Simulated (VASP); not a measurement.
LuAsO4, 12 atoms in the cell. It takes space group I4_1/amd (No. 141, tetragonal). The conventional cell has a = 7.050 Å, b = 7.050 Å, c = 6.289 Å, α = 90.00°, β = 90.00°, γ = 90.00°. Lu (site symmetry -4m2) has 8 O at 2.28 to 2.39 Å within 3.0 Å. Within 2.3 Å of As (site symmetry -4m2) lie 4 O at 1.71 Å. O (site symmetry m) has 1 As at 1.71 Å and 2 Lu at 2.28 to 2.39 Å within 2.4 Å. 

```yaml
Program: VASP 6.6.1
Task: single point
Functional: PBE
Potentials_or_basis: VASP PAW PBE potentials, release 64 (Lu, As, O)
Cutoff: 520 eV
k_mesh: 4 × 4 × 4
Occupations: gaussian, width 0.1 eV
Spin: no spin polarisation
Dipole_correction: no
Further_INCAR_settings: ALGO = Fast; EDIFF = 1e-06; NBANDS = 66
```

Potentials or basis: VASP PAW PBE potentials, release 64 (Lu, As, O).

Command:

```bash
$ cat potpaw_PBE.64/Lu/POTCAR potpaw_PBE.64/As/POTCAR potpaw_PBE.64/O/POTCAR > POTCAR
$ mpirun -np 1 vasp_std > vasp.out
```

Hardware: 1 thread of Intel(R) Xeon(R) Platinum 8375C CPU @ 2.90GHz (Ice Lake) (shared host).

Task: How long does it take, and how much memory?

Result: Wall time 16 min on 1 thread of Intel(R) Xeon(R) Platinum 8375C CPU @ 2.90GHz (Ice Lake), with other jobs on the host, peak memory 0.39 GiB. Counts: scf iterations 69, k points 13.
